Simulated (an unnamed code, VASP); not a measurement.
## HfSn3O8: VASP beside the unnamed code

```
Sn O Hf
1.0
     3.51742    0.00000    0.00000
     0.00000    7.20556    0.00000
     0.00000    0.00000    5.38209
Sn O Hf
3 8 1
Direct
  0.50000 0.25186 0.49540
  0.00000 0.00000 0.01135
  0.50000 0.74814 0.49540
  0.50000 0.00000 0.32672
  0.00000 0.24884 0.17966
  0.00000 0.25874 0.68022
  0.50000 0.00000 0.82520
  0.50000 0.50000 0.31238
  0.00000 0.75116 0.17966
  0.00000 0.74126 0.68022
  0.50000 0.50000 0.81774
  0.00000 0.50000 0.99606
```

Alike in both runs: task single point; functional PBE; k mesh 8 × 4 × 6; occupations fermi-dirac, width 0.02 eV; no spin polarisation.

|  | VASP | unnamed code |
| --- | --- | --- |
| version | VASP 6.6.1 | unnamed code |
| potentials or method | VASP PAW PBE potentials, release 64 (Sn_d, O, Hf_pv) | plane waves, PAW |
| plane-wave cutoff (eV) | 520 | 420 |
| valence electrons in the cell | 100 | 116 |

|  | VASP | unnamed code | unnamed code less VASP |
| --- | --- | --- | --- |
| gap on the k mesh at the Fermi level (eV) | 1.79 | 1.80 | +0.009 |
| pressure (GPa) | 7.3 | 7.6 | +0.31 |
| rms of the force components (eV/Å) | 0.151 | 0.107 | -0.0435 |

With one functional, cell and mesh, what is left measures potentials, basis and numerics. VASP's potentials hold 100 valence electrons a cell and the unnamed code's 116, so a difference there can come from the potentials and not from the codes.

Neither program's run includes spin-orbit coupling.

Time and hardware:

|  | VASP | unnamed code |
| --- | --- | --- |
| wall time | not given | 7.7 s |
| run on | 1 core | 2 threads |
| processor | Intel Xeon 8259CL | AMD EPYC 7R13 (Zen 3) |
| GPUs | none | 1 NVIDIA H100 GPU |
| launch command | `mpirun -np 1 vasp_std > vasp.out` | not recorded |

Each time is that of a single run on a shared host, so it is rough. A run may also have computed things that aren't shown. The unnamed code was a development build.
